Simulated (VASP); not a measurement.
Wanted: the native input for a VASP 6.6.1 run.

| Property | Result |
| --- | --- |
| Task | relaxation of cell and atoms |
| Functional | PBEsol |
| Dispersion | D3(BJ) |
| Potentials or basis | VASP PAW PBE potentials, release 64 (Ir) |
| Cutoff | 500 eV |
| k mesh | 10 × 10 × 10 |
| Occupations | methfessel-paxton, width 0.05 eV |
| Spin | no spin polarisation |
| Dipole correction | no |
| Further INCAR settings | ALGO = Normal; EDIFF = 1e-07; IBRION = 2; EDIFFG = -0.01; NSW = 50; ISIF = 3 |

The structure of Ir lies in POSCAR:

```
Ir
1.0
    0.0000000000      1.9156000000      1.9156000000
    1.9156000000      0.0000000000      1.9156000000
    1.9156000000      1.9156000000      0.0000000000
Ir
1
Direct
    0.0000000000      0.0000000000      0.0000000000
```

One way to write it, as run:

INCAR

```
SYSTEM = Ir
PREC = Accurate ; ENCUT = 500
EDIFF = 1E-7 ; ISMEAR = 1
SIGMA = 0.05 ; LREAL = .False.
LASPH = .True. ; NELM = 120
ALGO = Normal ; ISIF = 3
LWAVE = .False. ; LCHARG = .False.
GGA = PS ; IVDW = 12
IBRION = 2 ; NSW = 50
EDIFFG = -0.01 ; GGA_COMPAT = .False.
NELMIN = 4
```

KPOINTS

```
regular mesh
0
Gamma
  10 10 10
  0 0 0
```

Potentials or basis: VASP PAW PBE potentials, release 64 (Ir).

Run with:

```console
$ cat potpaw_PBE.64/Ir/POTCAR > POTCAR
$ mpirun -np 1 vasp_std > vasp.out
```

It gave:

```yaml
Relaxed_volume: 13.79 Å³/atom
Relaxed_cell: a = 2.692 Å, b = 2.692 Å, c = 2.692 Å, α = 60.00°, β = 60.00°, γ = 60.00°
Space_group_after_relaxing_to_0.1_Å: Fm-3m (No. 225)
Energy_gained_by_relaxing: 6.4 meV/atom
Ionic_steps: 4
Pressure_after_relaxing: 0.0 GPa
Band_gap_on_the_k_mesh: zero (an odd number of electrons rules out a gap without spin polarisation)
Dispersion_energy_per_atom: -0.733 eV
```

Caveat: the PAW data sets were made with another functional, which shifts forces and pressure a little; spin-orbit coupling is left out, which moves the levels of the heavy elements.

It used 21 s of CPU time on 1 thread of Intel Xeon 8481C (shared host).
